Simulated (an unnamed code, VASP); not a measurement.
BN: VASP beside the unnamed code

```
CELL_PARAMETERS angstrom
-2.50644 0.00000 0.00000
-1.25322 -2.17064 0.00000
-0.50129 0.00000 13.23369
ATOMIC_POSITIONS crystal
B 0.15833 0.33333 0.87500
B 0.25833 0.33333 0.37500
B 0.64167 0.66667 0.12500
B 0.54167 0.66667 0.62500
N 0.30833 0.33333 0.12500
N 0.20833 0.33333 0.62500
N 0.49167 0.66667 0.87500
N 0.59167 0.66667 0.37500
```

Alike in both runs: task single point; functional PBE; dispersion D3(BJ); k mesh 10 × 10 × 2; occupations gaussian, width 0.05 eV; no spin polarisation.

|  | VASP | unnamed code |
| --- | --- | --- |
| version | VASP 6.6.1 | unnamed code |
| potentials or method | VASP PAW PBE potentials, release 64 (B, N) | scalar-relativistic, plane waves, PAW |
| plane-wave cutoff (eV) | 520 | 420 |
| valence electrons in the cell | 32 | 32 |

```csv
,VASP,unnamed code,unnamed code less VASP
gap on the k mesh at the Fermi level (eV),3.99,4.00,+0.007
least direct gap on the mesh (eV),4.37,4.38,+0.005
pressure (GPa),0.1,0.0,-0.08
"traceless stress, the component that is largest in VASP (GPa)",0.13,0.13,-0.001
rms of the force components (eV/Å),0.007,0.007,0.0000
```

Atom by atom the forces differ by 0.000 eV/Å (rms over components).

Time and hardware:

- unnamed code: 4.5 s of wall time on 2 threads of an Arm Neoverse V1, started by `dft run input.yaml --threads 2 --pin off --max-ram 5120MiB --backend cpu --events-out ev --progress --plain --runs-dir out`.

Each run was timed once on a host shared with other jobs, which can slow it. A run may also have computed things that aren't shown. The unnamed code was a development build. These times show the scale of the cost.
